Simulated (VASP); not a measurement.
# KMgF3 (Pm-3m) in VASP: single point with HSE06

Aim: the single point of KMgF3 with HSE06.

All numbers are computed with VASP 6.6.1; they aren't measurements. Logs are shortened: lines on timing, memory, paths and dates and some standing lists are left out, and cuts for length are marked.

## (1) The cell of the first run

The structure is cubic, space group Pm-3m (No. 221). The conventional cell has a = 3.980 Å, b = 3.980 Å, c = 3.980 Å, α = 90.00°, β = 90.00°, γ = 90.00°. K (site symmetry m-3m) has 12 F at 2.81 Å and 8 Mg at 3.45 Å within 3.7 Å. Within 2.6 Å of Mg (site symmetry m-3m) lie 6 F at 1.99 Å. F (site symmetry 4/mmm) has 2 Mg at 1.99 Å within 2.6 Å.

## (2) Single point, HSE06

Input file POSCAR:

```
KMgF3
1.0
    3.9802385496      0.0000000000      0.0000000000
    0.0000000000      3.9802385496      0.0000000000
    0.0000000000      0.0000000000      3.9802385496
K Mg F
1 1 3
Direct
    0.0000000000      0.0000000000      0.0000000000
    0.5000000000      0.5000000000      0.5000000000
    0.5000000000      0.5000000000      0.0000000000
    0.5000000000      0.0000000000      0.5000000000
    0.0000000000      0.5000000000      0.5000000000
```

Input file INCAR.step1:

```
PREC = Accurate
ENCUT = 520
EDIFF = 1E-5
ISMEAR = 0
SIGMA = 0.01
LREAL = F
LASPH = T
NELM = 80
ALGO = Normal
ISIF = 2
LWAVE = T
GGA = PE
NBANDS = 24
```

Input file INCAR.step2:

```
PREC = Accurate
ENCUT = 520
EDIFF = 1E-6
ISMEAR = 0
SIGMA = 0.01
LREAL = F
LASPH = T
NELM = 80
ALGO = Normal
ISIF = 2
LWAVE = F
LCHARG = T
GGA = PE
LHFCALC = T
HFSCREEN = 0.2079
PRECFOCK = Fast
LELF = T
LVHAR = T
ISTART = 1
NBANDS = 24
```

Input file KPOINTS:

```
Automatic mesh
0
Gamma
  4 4 4
```

Potentials or basis: VASP PAW PBE potentials, release 64 (K_sv, Mg, F).

Launch:

```
> cat potpaw_PBE.64/K_sv/POTCAR potpaw_PBE.64/Mg/POTCAR potpaw_PBE.64/F/POTCAR > POTCAR
> cp INCAR.step1 INCAR
> mpirun -np 1 vasp_std > vasp.out
> cp INCAR.step2 INCAR
> mpirun -np 1 vasp_std > vasp.out
```

OUTCAR:

```text
PREC = Accurate
   ENCUT = 520
   EDIFF = 1E-6
   ISMEAR = 0
   LREAL = F
   LASPH = T
   NELM = 80
   ISIF = 2
   GGA = PE
   LHFCALC = T
   HFSCREEN = 0.2079
   PRECFOCK = Fast
   ISTART = 1

 ion  position               nearest neighbor table
   1  0.000  0.000  0.000-   3 2.81   4 2.81   5 2.81   4 2.81   5 2.81   3 2.81   5 2.81   5 2.81
                             3 2.81   4 2.81   4 2.81   3 2.81   2 3.45   2 3.45   2 3.45   2 3.45
   2  0.500  0.500  0.500-   3 1.99   4 1.99   5 1.99   3 1.99   4 1.99   5 1.99   1 3.45   1 3.45
                             1 3.45   1 3.45   1 3.45   1 3.45   1 3.45   1 3.45
   3  0.500  0.500  0.000-   2 1.99   2 1.99   1 2.81   1 2.81   1 2.81   1 2.81
   4  0.500  0.000  0.500-   2 1.99   2 1.99   1 2.81   1 2.81   1 2.81   1 2.81
   5  0.000  0.500  0.500-   2 1.99   2 1.99   1 2.81   1 2.81   1 2.81   1 2.81

  LATTYP: Found a simple cubic cell.
 ALAT       =     3.9802385496

  Lattice vectors:

 A1 = (   3.9802385496,   0.0000000000,   0.0000000000)
 A2 = (   0.0000000000,   3.9802385496,   0.0000000000)
 A3 = (   0.0000000000,   0.0000000000,   3.9802385496)

Analysis of symmetry for initial positions (statically):
=====================================================================
 Subroutine PRICEL returns:
 Original cell was already a primitive cell.

 Routine SETGRP: Setting up the symmetry group for a
 simple cubic supercell.

 Subroutine GETGRP returns: Found 48 space group operations
 (whereof 48 operations were pure point group operations)
 out of a pool of 48 trial point group operations.

The static configuration has the point symmetry O_h .

Analysis of symmetry for dynamics (positions and initial velocities):
=====================================================================
 Subroutine PRICEL returns:
 Original cell was already a primitive cell.

 Routine SETGRP: Setting up the symmetry group for a
 simple cubic supercell.

 Subroutine GETGRP returns: Found 48 space group operations
 (whereof 48 operations were pure point group operations)
 out of a pool of 48 trial point group operations.

The dynamic configuration has the point symmetry O_h .

 Subroutine INISYM returns: Found 48 space group operations
 (whereof 48 operations are pure point group operations),
 and found     1 'primitive' translations

----------------------------------------------------------------------------------------

                                     Primitive cell

  volume of cell :      63.0561

  direct lattice vectors                    reciprocal lattice vectors
     3.980238550  0.000000000  0.000000000     0.251241223  0.000000000  0.000000000
     0.000000000  3.980238550  0.000000000     0.000000000  0.251241223  0.000000000
     0.000000000  0.000000000  3.980238550     0.000000000  0.000000000  0.251241223

  length of vectors
     3.980238550  3.980238550  3.980238550     0.251241223  0.251241223  0.251241223

  position of ions in fractional coordinates (direct lattice)
     0.000000000  0.000000000  0.000000000
     0.500000000  0.500000000  0.500000000
     0.500000000  0.500000000  0.000000000
     0.500000000  0.000000000  0.500000000
     0.000000000  0.500000000  0.500000000

  ion indices of the primitive-cell ions
   primitive index   ion index
                 1           1
                 2           2
                 3           3
                 4           4
                 5           5

----------------------------------------------------------------------------------------

 KPOINTS: Automatic mesh

Automatic generation of k-mesh.
 Grid dimensions read from file:
 generate k-points for:    4    4    4

 Generating k-lattice:

  Cartesian coordinates                     Fractional coordinates (reciprocal lattice)
     0.062810306  0.000000000  0.000000000     0.250000000  0.000000000  0.000000000
     0.000000000  0.062810306  0.000000000     0.000000000  0.250000000  0.000000000
     0.000000000  0.000000000  0.062810306     0.000000000  0.000000000  0.250000000

  Length of vectors
     0.062810306  0.062810306  0.062810306

  Shift w.r.t. Gamma in fractional coordinates (k-lattice)
     0.000000000  0.000000000  0.000000000

 Subroutine IBZKPT returns following result:
 ===========================================

 Found     10 irreducible k-points:

 Following reciprocal coordinates:
            Coordinates               Weight
  0.000000  0.000000  0.000000      1.000000
  0.250000  0.000000  0.000000      6.000000
  0.500000  0.000000  0.000000      3.000000
  0.250000  0.250000  0.000000     12.000000
  0.500000  0.250000  0.000000     12.000000
  0.500000  0.500000  0.000000      3.000000
  0.250000  0.250000  0.250000      8.000000
  0.500000  0.250000  0.250000     12.000000
  0.500000  0.500000  0.250000      6.000000
  0.500000  0.500000  0.500000      1.000000
   k-points           NKPTS =     10   k-points in BZ     NKDIM =     64   number of bands    NBANDS=     24
   number of dos      NEDOS =    301   number of ions     NIONS =      5
   total plane-waves  NPLWV =  27000
   dimension x,y,z NGX =    30 NGY =   30 NGZ =   30
   dimension x,y,z NGXF=    60 NGYF=   60 NGZF=   60
   ions per type =               1   1   3
   NGX,Y,Z   is equivalent  to a cutoff of  12.53, 12.53, 12.53 a.u.
   NGXF,Y,Z  is equivalent  to a cutoff of  25.06, 25.06, 25.06 a.u.
 SYSTEM =  unknown system
   PREC   = accura    normal or accurate (medium, high low for compatibility)
   ISTART =      1    job   : 0-new  1-cont  2-samecut
   ICHARG =      0    charge: 1-file 2-atom 10-const
   ISPIN  =      1    spin polarized calculation?
   LNONCOLLINEAR =      F non collinear calculations
   LSORBIT =      F    spin-orbit coupling
   LASPH  =      T    aspherical Exc in radial PAW
   ENCUT  =  520.0 eV  38.22 Ry    6.18 a.u.   7.40  7.40  7.40*2*pi/ulx,y,z
   NELM   =     80;   NELMIN=  2; NELMDL=  0     # of ELM steps
   EDIFF  = 0.1E-05   stopping-criterion for ELM
   LREAL  =      F    real-space projection
   EDIFFG = 0.1E-04   stopping-criterion for IOM
   NSW    =      0    number of steps for IOM
   IBRION =     -1    ionic relax: 0-MD 1-quasi-New 2-CG
   NFREE  =      0    steps in history (QN), initial steepest desc. (CG)
   ISIF   =      2    stress and relaxation
   ISYM   =      3    0-nonsym 1-usesym 2-fastsym
   POTIM  = 0.5000    time-step for ionic-motion
   TEBEG  =    0.0;   TEEND  =   0.0 temperature during run
   PSTRESS=    0.0 pullay stress
   NELECT =      32.0000    total number of electrons
   NUPDOWN=      -1.0000    fix difference up-down
   EMIN   =  10.00;   EMAX   =-10.00  energy-range for DOS
   EFERMI =   0.00;   METHOD = LEGACY
   ISMEAR =     0;   SIGMA  =   0.01  broadening in eV -4-tet -1-fermi 0-gaus
   EFERMI_NEDOS =   21; number of points for ismear=-14 and -15
   IALGO  =     38    algorithm
   IMIX   =      1    mixing-type and parameters
     AMIX     =   0.40;   BMIX     =  1.00
     AMIX_MAG =   1.60;   BMIX_MAG =  1.00
  volume/ion in A,a.u.               =      12.61        85.10
  Fermi-wavevector in a.u.,A,eV,Ry     =   1.305817  2.467637 23.200091  1.705159
  Thomas-Fermi vector in A             =   2.436661
   LORBIT       =      0    0 simple, 1 ext, 2 COOP (PROOUT), +10 PAW based schemes
   GGA     = PE    functional components
   LHFCALC =     T    Hartree Fock is set to
   PRECFOCK=fast      Normal, Fast or Accurate (Low or Medium for compatibility)
   ENCUT4O =  -1.0   cutoff for four orbital integrals eV
   NKREDX  =     1    reduce k-point grid by
   NKREDY  =     1    reduce k-point grid by
   NKREDZ  =     1    reduce k-point grid by
   AEXX    =    0.2500 exact exchange contribution
   HFSCREEN=    0.2079 screening length (either q_TF or 0.3 A-1)
   HFSCREENC=   0.2079 screening length for correlation (either q_TF or 0.3 A-1)
   ENCUTFOCK=  -1.0 apply spherical cutoff to Coloumb kernel
   IVDW    =     0    specifies the selected vdW correction
   LEPSILON=     F    determine dielectric tensor
   LRPA    =     F    only Hartree local field effects (RPA)
 non-spin polarized calculation
 Gauss-broadening in eV      SIGMA  =   0.01
  energy-cutoff  :      520.00
  volume of cell :       63.06
 maximum number of plane-waves:      1743
 NGX is ok and might be reduce to    30

 number of electron      31.9999959 magnetization

 Free energy of the ion-electron system (eV)
  ---------------------------------------------------
  ext. energy  EPLUGINS =         0.00000000
  ---------------------------------------------------
  free energy    TOTEN  =       -29.53710215 eV

  energy without entropy =      -29.53710215  energy(sigma->0) =      -29.53710215

 E-fermi :  -3.1955     XC(G=0):  -7.9678

 val. band max:       -3.2860973244   @ k =   0.5000   0.5000   0.5000
 cond. band min:       6.2815394138   @ k =   0.0000   0.0000   0.0000
 fundamental gap:      9.5676367382
 Fermi energy:        -3.1954914720

 k-point     1 :       0.0000    0.0000    0.0000
  band No.  band energies     occupation
      1     -30.3534      2.00000
      2     -24.9812      2.00000
      3     -24.3025      2.00000
      4     -24.3025      2.00000
      5     -12.5027      2.00000
      6     -12.5027      2.00000
[... 16 lines left out ...]
     23      13.1861      0.00000
     24      16.3431      0.00000

 k-point     2 :       0.2500    0.0000    0.0000
  band No.  band energies     occupation
      1     -30.3373      2.00000
      2     -24.9149      2.00000
      3     -24.3835      2.00000
      4     -24.2977      2.00000
      5     -12.4867      2.00000
      6     -12.4701      2.00000
[... 16 lines left out ...]
     23      13.2008      0.00000
     24      16.0024      0.00000
[... 187 lines left out ...]
     23      13.6124      0.00000
     24      13.6568      0.00000

 k-point    10 :       0.5000    0.5000    0.5000
  band No.  band energies     occupation
      1     -30.2843      2.00000
      2     -24.4937      2.00000
      3     -24.4937      2.00000
      4     -24.4937      2.00000
      5     -12.7023      2.00000
      6     -12.7023      2.00000
[... 16 lines left out ...]
     23      14.3768      0.00000
     24      14.3768      0.00000

------------------------ aborting loop because EDIFF is reached ----------------------------------------

  FORCE on cell =-STRESS in cart. coord.  units (eV):
  Direction    XX          YY          ZZ          XY          YZ          ZX
  --------------------------------------------------------------------------------------
  -------------------------------------------------------------------------------------
  Total        0.5104357      0.5104357      0.5104357     -0.0000000     -0.0000000      0.0000000
  in kB       12.9695337     12.9695337     12.9695337     -0.0000000     -0.0000000      0.0000000
  external PRESSURE =      12.9695337 kB  Pullay stress =       0.0000000 kB

 VOLUME and BASIS-vectors are now :
 -----------------------------------------------------------------------------
  energy-cutoff  :      520.00
  volume of cell :       63.06
      direct lattice vectors                 reciprocal lattice vectors
     3.980238550  0.000000000  0.000000000     0.251241223  0.000000000  0.000000000
     0.000000000  3.980238550  0.000000000     0.000000000  0.251241223  0.000000000
     0.000000000  0.000000000  3.980238550     0.000000000  0.000000000  0.251241223

 POSITION                                       TOTAL-FORCE (eV/Angst)
 -----------------------------------------------------------------------------------
      0.00000      0.00000      0.00000         0.000000      0.000000      0.000000
      1.99012      1.99012      1.99012         0.000000      0.000000      0.000000
      1.99012      1.99012      0.00000         0.000000      0.000000      0.000000
      1.99012      0.00000      1.99012         0.000000      0.000000      0.000000
      0.00000      1.99012      1.99012         0.000000      0.000000      0.000000
 -----------------------------------------------------------------------------------
    total drift:                               -0.000038     -0.000029     -0.000031

  FREE ENERGIE OF THE ION-ELECTRON SYSTEM (eV)
  ---------------------------------------------------
  free  energy   TOTEN  =       -29.5371021544 eV

  energy  without entropy=      -29.5371021544  energy(sigma->0) =      -29.53710215
```

Run time: 8.1 min. Hardware: 1 thread of Intel Xeon Platinum 8488C (Sapphire Rapids), shared host; peak memory 0.28 GiB.

Results:

* Free energy: -29.5371 eV
* Pressure: 1.3 GPa
* Band gap on the k mesh: 9.57 eV (least direct gap 9.87 eV)

Caveat: the PAW data sets were made with another functional, which shifts forces and pressure a little. A k mesh can miss the band edges.
